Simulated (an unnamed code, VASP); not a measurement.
## HfSnTeS3: VASP beside the unnamed code

```
CELL_PARAMETERS angstrom
5.78168 0.00000 0.00000
-2.89084 5.00708 0.00000
0.00000 0.00000 5.61132
ATOMIC_POSITIONS crystal
Hf 0.33333 0.66667 0.50000
Sn 0.00000 0.00000 0.00000
Te 0.00000 0.00000 0.50000
S 0.22159 0.77841 0.00000
S 0.22159 0.44319 0.00000
S 0.55681 0.77841 0.00000
```

Alike in both runs: task relaxation of cell and atoms; functional PBE; k mesh 3 × 3 × 4; occupations gaussian, width 0.1 eV; no spin polarisation.

|  | VASP | unnamed code |
| --- | --- | --- |
| version | VASP 6.6.1 | unnamed code |
| potentials or method | VASP PAW PBE potentials, release 64 (Hf_pv, Sn_d, Te, S) | scalar-relativistic, plane waves, PAW |
| plane-wave cutoff (eV) | 600 | 420 |
| valence electrons in the cell | 48 | 74 |

|  | VASP | unnamed code | unnamed code less VASP |
| --- | --- | --- | --- |
| gap on the k mesh at the Fermi level, each at its own relaxed structure (eV) | none | none | - |
| relaxed volume (Å³/atom) | 36.78 | 36.74 | -0.036 |
| relaxed length of the cell vector where the two differ most in proportion (Å) | 5.046 | 5.052 | +0.0060 |

A gap of «none» marks a metal or a gap that the smearing closes. VASP's potentials hold 48 valence electrons a cell and the unnamed code's 74, so a difference there can come from the potentials and not from the codes.

The k mesh is coarse, so the values compare programs but aren't converged. Spin-orbit coupling is off throughout. Noted on VASP's run: the volume moved by over 15 %.

Run times:

- unnamed code: 143 s of wall time on 1 thread of an Intel Xeon at 2.7 GHz, started by `dft run input.yaml --threads 1 --pin off --max-ram 2560MiB --backend cpu --events-out ev --progress --plain --runs-dir out`.

Each time is that of a single run on a shared host, so it is rough. The unnamed code's time covers its whole relaxation, of 12 steps. The unnamed code was a development build. These times show the scale of the cost.
